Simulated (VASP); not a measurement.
Runs of VASP 6.6.1 on Mn. The structure is that of space group Fd-3m (No. 227), or close to it. The cells are those of the table. This isn't the form of Mn at room conditions, which is a 58-atom cubic cell.

```csv
spin,cell,cutoff (eV),smearing,gap on the mesh (eV),pressure (GPa),moment (μB)
"collinear, antiferromagnetic start","a = 3.593 Å, angles 60.0°, 2 atoms",520,fermi-dirac 0.05 eV,none,4.8,0.00
off,"a = 3.450 Å, angles 60.0°, 2 atoms",500,fermi-dirac 0.1 eV,none,13.8,-
"collinear, antiferromagnetic start","a = 3.449 Å, angles 60.0°, 2 atoms",520,fermi-dirac 0.05 eV,none,(a),0.00
"collinear, antiferromagnetic start","a = 3.638 Å, angles 60.0°, 2 atoms",520,fermi-dirac 0.05 eV,none,2.2,0.00
"collinear, antiferromagnetic start","a = 3.546 Å, angles 60.0°, 2 atoms",520,fermi-dirac 0.05 eV,none,(b),0.00
```

Alike in all rows: task single point; level BLYP; potentials or basis VASP PAW PBE potentials, release 64 (Mn_pv); k mesh 12 × 12 × 12.

Task: Estimate the missing entries.

Result: (a) 18.3; (b) 8.2.

Caveats: the PAW data sets were made with another functional, which shifts forces and pressure a little; the cell stands under pressure (at least some runs); the antiferromagnetic order is the one typed at the start, and another may lie lower (at least some runs).

A gap of «none» marks levels without a gap at the run's occupations.

Timing: 5 timed runs behind this (BLYP single point; inputs of 2 atoms) took 38 to 78 s of wall time each (median 62 s), on one MPI rank of Intel Xeon (Emerald Rapids) or Intel Xeon 6975P-C (Granite Rapids). Launch command: `mpirun -np 1 vasp_std > vasp.out`. The hosts were shared with other jobs, which can slow a run.
